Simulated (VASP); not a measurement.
# Fe (P6_3/mmc) in VASP: further runs, part 3 of 3

VASP 6.6.1. Earlier steps stand in the parts before.

## (5) Electric field gradients, PBE (volume scaled by 1.06)

The input, INCAR:

```
SYSTEM = Fe
PREC = Accurate
ENCUT = 520
EDIFF = 1E-8
ISMEAR = -1
SIGMA = 0.08
LREAL = .False.
LASPH = .True.
NELM = 100
ALGO = Normal
ISIF = 2
LWAVE = .False.
LCHARG = .False.
GGA = PE
LEFG = .True.
NBANDS = 15
```

The input, KPOINTS:

```
regular mesh
0
Gamma
  17 17 10
  0 0 0
```

The input, POSCAR:

```
Fe
1.0
    2.4818982858      0.0000000000      0.0000000000
   -1.2409491429      2.1493869651      0.0000000000
    0.0000000000      0.0000000000      3.9172856485
Fe
2
Direct
    0.3333333333      0.6666666667      0.2500000000
    0.6666666667      0.3333333333      0.7500000000
```

Potentials or basis: VASP PAW PBE potentials, release 64 (Fe).

Command:

```sh
> cat potpaw_PBE.64/Fe/POTCAR > POTCAR
> mpirun -np 1 vasp_std > vasp.out
```

OUTCAR:

```text
SYSTEM = Fe
   PREC = Accurate
   ENCUT = 520
   EDIFF = 1E-8
   ISMEAR = -1
   LREAL = .False.
   LASPH = .True.
   NELM = 100
   ISIF = 2
   GGA = PE

 ion  position               nearest neighbor table
   1  0.333  0.667  0.250-   2 2.43   2 2.43   2 2.43   2 2.43   2 2.43   2 2.43
   2  0.667  0.333  0.750-   1 2.43   1 2.43   1 2.43   1 2.43   1 2.43   1 2.43

  LATTYP: Found a hexagonal cell.
 ALAT       =     2.4818982858
 C/A-ratio  =     1.5783425416

  Lattice vectors:

 A1 = (   2.4818982858,   0.0000000000,   0.0000000000)
 A2 = (  -1.2409491429,   2.1493869651,   0.0000000000)
 A3 = (   0.0000000000,   0.0000000000,   3.9172856485)

Analysis of symmetry for initial positions (statically):
=====================================================================
 Subroutine PRICEL returns:
 Original cell was already a primitive cell.

 Routine SETGRP: Setting up the symmetry group for a
 hexagonal supercell.

 Subroutine GETGRP returns: Found 24 space group operations
 (whereof 12 operations were pure point group operations)
 out of a pool of 24 trial point group operations.

The static configuration has the point symmetry D_3d.
 The point group associated with its full space group is D_6h.

Analysis of symmetry for dynamics (positions and initial velocities):
=====================================================================
 Subroutine PRICEL returns:
 Original cell was already a primitive cell.

 Routine SETGRP: Setting up the symmetry group for a
 hexagonal supercell.

 Subroutine GETGRP returns: Found 24 space group operations
 (whereof 12 operations were pure point group operations)
 out of a pool of 24 trial point group operations.

The dynamic configuration has the point symmetry D_3d.
 The point group associated with its full space group is D_6h.

 Subroutine INISYM returns: Found 24 space group operations
 (whereof 12 operations are pure point group operations),
 and found     1 'primitive' translations

----------------------------------------------------------------------------------------

                                     Primitive cell

  volume of cell :      20.8970

  direct lattice vectors                    reciprocal lattice vectors
     2.481898286  0.000000000  0.000000000     0.402917398  0.232624468  0.000000000
    -1.240949143  2.149386965  0.000000000     0.000000000  0.465248937  0.000000000
     0.000000000  0.000000000  3.917285649     0.000000000  0.000000000  0.255278805

  length of vectors
     2.481898286  2.481898286  3.917285649     0.465248937  0.465248937  0.255278805

  position of ions in fractional coordinates (direct lattice)
     0.333333333  0.666666667  0.250000000
     0.666666667  0.333333333  0.750000000

  ion indices of the primitive-cell ions
   primitive index   ion index
                 1           1
                 2           2

----------------------------------------------------------------------------------------
[... 87 lines left out ...]
   IALGO  =     38    algorithm
   IMIX   =      4    mixing-type and parameters
     AMIX     =   0.40;   BMIX     =  1.00
     AMIX_MAG =   1.60;   BMIX_MAG =  1.00
  volume/ion in A,a.u.               =      10.45        70.51
  Fermi-wavevector in a.u.,A,eV,Ry     =   1.497684  2.830213 30.518652  2.243058
  Thomas-Fermi vector in A             =   2.609540
   LORBIT       =      0    0 simple, 1 ext, 2 COOP (PROOUT), +10 PAW based schemes
   GGA     = PE    functional components
   LHFCALC =     F    Hartree Fock is set to
   AEXX    =    0.0000 exact exchange contribution
   IVDW    =     0    specifies the selected vdW correction
   LEPSILON=     F    determine dielectric tensor
   LRPA    =     F    only Hartree local field effects (RPA)
 non-spin polarized calculation
  energy-cutoff  :      520.00
  volume of cell :       20.90
 maximum number of plane-waves:       576
   NGX =  9   NGY =  9   NGZ = 15

 number of electron      15.9999995 magnetization

 Free energy of the ion-electron system (eV)
  ---------------------------------------------------
  ext. energy  EPLUGINS =         0.00000000
  ---------------------------------------------------
  free energy    TOTEN  =       -16.32233358 eV

  energy without entropy =      -16.26412007  energy(sigma->0) =      -16.29322683

 E-fermi :   6.6271     XC(G=0): -13.6457

 val. band max:        6.6271005039   @ k =   0.2941  -0.0000   0.0000
 cond. band min:       6.6340433622   @ k =   0.1765   0.1176   0.2000
 fundamental gap:      0.0069428583
 Fermi energy:         6.6271103955

 k-point     1 :       0.0000    0.0000    0.0000
  band No.  band energies     occupation
      1      -2.1440      2.00000
      2       1.8470      2.00000
      3       5.0377      2.00000
      4       5.0377      2.00000
      5       5.1709      2.00000
      6       5.4870      2.00000
      7       5.4870      2.00000
      8       5.8053      1.99993
      9       5.8053      1.99993
     10       7.1815      0.00195
     11       7.3109      0.00039
     12       7.3109      0.00039
     13      15.1720      0.00000
     14      28.3003      0.00000
[... 401 lines left out ...]
      2       3.1002      2.00000
      3       3.4211      2.00000
      4       3.6039      2.00000
      5       4.8075      2.00000
      6       5.1839      2.00000
      7       5.5510      2.00000
      8       6.1816      1.99240
      9       6.7330      0.42042
     10       7.2333      0.00102
     11       7.5148      0.00003
     12      13.7881      0.00000
     13      15.6515      0.00000
     14      19.7541      0.00000
     15      20.4532      0.00000

 [... further k-points ...]

------------------------ aborting loop because EDIFF is reached ----------------------------------------

  FORCE on cell =-STRESS in cart. coord.  units (eV):
  Direction    XX          YY          ZZ          XY          YZ          ZX
  --------------------------------------------------------------------------------------
  -------------------------------------------------------------------------------------
  Total       -0.9210251     -0.9210251     -0.8749796     -0.0000000      0.0000000      0.0000000
  in kB      -70.6152012    -70.6152012    -67.0848849     -0.0000000      0.0000000      0.0000000
  external PRESSURE =     -69.4384291 kB  Pullay stress =       0.0000000 kB

 VOLUME and BASIS-vectors are now :
 -----------------------------------------------------------------------------
  energy-cutoff  :      520.00
  volume of cell :       20.90
      direct lattice vectors                 reciprocal lattice vectors
     2.481898286  0.000000000  0.000000000     0.402917398  0.232624468  0.000000000
    -1.240949143  2.149386965  0.000000000     0.000000000  0.465248937  0.000000000
     0.000000000  0.000000000  3.917285649     0.000000000  0.000000000  0.255278805

 POSITION                                       TOTAL-FORCE (eV/Angst)
 -----------------------------------------------------------------------------------
     -0.00000      1.43292      0.97932         0.000000      0.000000      0.000000
      1.24095      0.71646      2.93796         0.000000     -0.000000      0.000000
 -----------------------------------------------------------------------------------
    total drift:                               -0.000000      0.000000     -0.000000

  FREE ENERGIE OF THE ION-ELECTRON SYSTEM (eV)
  ---------------------------------------------------
  free  energy   TOTEN  =       -16.3223335832 eV

  energy  without entropy=      -16.2641200685  energy(sigma->0) =      -16.29322683

 Electric field gradients (V/A^2)
---------------------------------------------------------------------
 ion       V_xx      V_yy      V_zz      V_xy      V_xz      V_yz
---------------------------------------------------------------------
   1       3.490     3.488    -6.978    -0.001     0.000    -0.000
   2       3.490     3.488    -6.978    -0.001    -0.000     0.000
---------------------------------------------------------------------

 Electric field gradients after diagonalization (V/A^2)
 (convention: |V_zz| > |V_xx| > |V_yy|)
----------------------------------------------------------------------
 ion       V_xx      V_yy      V_zz     asymmetry (V_yy - V_xx)/ V_zz
----------------------------------------------------------------------
   1       3.490     3.488    -6.978       0.000
   2       3.490     3.488    -6.978       0.000
----------------------------------------------------------------------

           NMR quadrupolar parameters

 Cq : quadrupolar parameter    Cq=e*Q*V_zz/h
 eta: asymmetry parameters     (V_yy - V_xx)/ V_zz
 Q  : nuclear electric quadrupole moment in mb (millibarn)
----------------------------------------------------------------------
 ion       Cq(MHz)       eta       Q (mb)
----------------------------------------------------------------------
   1      -0.017       0.000       1.000
   2      -0.017       0.000       1.000
----------------------------------------------------------------------
```

Wall time 58 s (1 thread of AMD EPYC 7R13 (Zen 3), shared host); peak memory 0.13 GiB.

What came out:

* Free energy: -16.3223 eV
* Pressure: -6.9 GPa
* Band gap on the k mesh: zero (band 8 reaches 7.42 eV, above the bottom of band 9 at 5.68 eV)

Stress tensor (GPa, compression positive):
```
-7.06  0.00  0.00
 0.00 -7.06  0.00
 0.00  0.00 -6.71
```

Electric field gradients, principal values (V/Å²):
| atom | least | middle | greatest (by size) |
| --- | --- | --- | --- |
| 1 Fe | 3.488 | 3.490 | -6.978 |
| 2 Fe | 3.488 | 3.490 | -6.978 |

Caveat: without QUAD_EFG the Cq values of the log hold for a quadrupole moment of 1 mb, not for the nuclei; the run has no spin polarisation. Spin polarisation is off, so any magnetic state and its effect on volume and gap are missing.

## (6) Electric field gradients, PBE (volume scaled by 0.94)

The input, INCAR:

```
ALGO = Normal ; EDIFF = 1E-8
ENCUT = 520 ; GGA = PE
ISIF = 2 ; ISMEAR = -1
LASPH = True ; LCHARG = False
LEFG = True ; LREAL = False
LWAVE = False ; NBANDS = 15
NELM = 100 ; PREC = Accurate
SIGMA = 0.08
```

The input, KPOINTS:

```
k-points
0
Gamma
  17 17 10
```

The input, POSCAR:

```
Fe
1.0
    2.3844669570      0.0000000000      0.0000000000
   -1.1922334785      2.0650089592      0.0000000000
    0.0000000000      0.0000000000      3.7635056374
Fe
2
Direct
    0.3333333333      0.6666666667      0.2500000000
    0.6666666667      0.3333333333      0.7500000000
```

Potentials or basis: VASP PAW PBE potentials, release 64 (Fe).

Command:

```sh
> cat potpaw_PBE.64/Fe/POTCAR > POTCAR
> mpirun -np 1 vasp_std > vasp.out
```

OUTCAR:

```text
EDIFF = 1E-8
   ENCUT = 520
   GGA = PE
   ISIF = 2
   ISMEAR = -1
   LASPH = True
   LREAL = False
   NELM = 100
   PREC = Accurate

 ion  position               nearest neighbor table
   1  0.333  0.667  0.250-   2 2.33   2 2.33   2 2.33   2 2.33   2 2.33   2 2.33
   2  0.667  0.333  0.750-   1 2.33   1 2.33   1 2.33   1 2.33   1 2.33   1 2.33

  LATTYP: Found a hexagonal cell.
 ALAT       =     2.3844669570
 C/A-ratio  =     1.5783425417

  Lattice vectors:

 A1 = (   2.3844669570,   0.0000000000,   0.0000000000)
 A2 = (  -1.1922334785,   2.0650089592,   0.0000000000)
 A3 = (   0.0000000000,   0.0000000000,   3.7635056374)

Analysis of symmetry for initial positions (statically):
=====================================================================
 Subroutine PRICEL returns:
 Original cell was already a primitive cell.

 Routine SETGRP: Setting up the symmetry group for a
[... 623 lines left out ...]
  energy-cutoff  :      520.00
  volume of cell :       18.53
      direct lattice vectors                 reciprocal lattice vectors
     2.384466957  0.000000000  0.000000000     0.419380943  0.242129700  0.000000000
    -1.192233478  2.065008959  0.000000000     0.000000000  0.484259400  0.000000000
     0.000000000  0.000000000  3.763505637     0.000000000  0.000000000  0.265709712

 POSITION                                       TOTAL-FORCE (eV/Angst)
 -----------------------------------------------------------------------------------
     -0.00000      1.37667      0.94088         0.000000      0.000000      0.000000
      1.19223      0.68834      2.82263        -0.000000     -0.000000      0.000000
 -----------------------------------------------------------------------------------
    total drift:                                0.000000     -0.000000     -0.000000

  FREE ENERGIE OF THE ION-ELECTRON SYSTEM (eV)
  ---------------------------------------------------
  free  energy   TOTEN  =       -16.1566711780 eV

  energy  without entropy=      -16.1076306972  energy(sigma->0) =      -16.13215094

 Electric field gradients (V/A^2)
---------------------------------------------------------------------
 ion       V_xx      V_yy      V_zz      V_xy      V_xz      V_yz
---------------------------------------------------------------------
   1       4.376     4.377    -8.752     0.001     0.000    -0.000
   2       4.376     4.377    -8.752     0.001    -0.000     0.000
---------------------------------------------------------------------

 Electric field gradients after diagonalization (V/A^2)
 (convention: |V_zz| > |V_xx| > |V_yy|)
----------------------------------------------------------------------
 ion       V_xx      V_yy      V_zz     asymmetry (V_yy - V_xx)/ V_zz
----------------------------------------------------------------------
   1       4.377     4.375    -8.752       0.000
   2       4.377     4.375    -8.752       0.000
----------------------------------------------------------------------

           NMR quadrupolar parameters

 Cq : quadrupolar parameter    Cq=e*Q*V_zz/h
 eta: asymmetry parameters     (V_yy - V_xx)/ V_zz
 Q  : nuclear electric quadrupole moment in mb (millibarn)
----------------------------------------------------------------------
 ion       Cq(MHz)       eta       Q (mb)
----------------------------------------------------------------------
   1      -0.021       0.000       1.000
   2      -0.021       0.000       1.000
----------------------------------------------------------------------
```

It took 31 s on 1 thread of Intel Xeon Platinum 8488C (Sapphire Rapids), shared host; peak memory 0.16 GiB.

Results:

```
Free energy            : -16.1567 eV
Pressure               : 33.9 GPa
Band gap on the k mesh : zero (band 8 reaches 9.01 eV, above the bottom of band 9 at 6.91 eV)
```

Stress tensor (GPa, compression positive):
```
33.13  0.00  0.00
 0.00 33.13  0.00
 0.00  0.00 35.32
```

Electric field gradients, principal values (V/Å²):
```csv
atom,least,middle,greatest (by size)
1 Fe,4.375,4.377,-8.752
2 Fe,4.375,4.377,-8.752
```

Caveat: without QUAD_EFG the Cq values of the log hold for a quadrupole moment of 1 mb, not for the nuclei; the run has no spin polarisation. Spin polarisation is off, so any magnetic state and its effect on volume and gap are missing.

## (7) Overview

| cell | gap on the mesh (eV) | pressure (GPa) |
| --- | --- | --- |
| a = 2.450, b = 2.450, c = 3.867 Å, angles 90.0, 90.0, 120.0°, 2 atoms | none | 3.8 |
| a = 2.466, b = 2.466, c = 3.892 Å, angles 90.0, 90.0, 120.0°, 2 atoms | none | -1.9 |
| a = 2.482, b = 2.482, c = 3.917 Å, angles 90.0, 90.0, 120.0°, 2 atoms | none | -6.9 |
| a = 2.384, b = 2.384, c = 3.764 Å, angles 90.0, 90.0, 120.0°, 2 atoms | none | 33.9 |

Alike in all rows: task electric field gradients; level PBE; potentials or basis VASP PAW PBE potentials, release 64 (Fe); no spin polarisation; k mesh 17 × 17 × 10; cutoff (eV) 520; smearing fermi-dirac 0.08 eV.

Caveats: the run has no spin polarisation.

Total energies depend on the potentials used, so only differences within one code and one set of settings carry meaning.
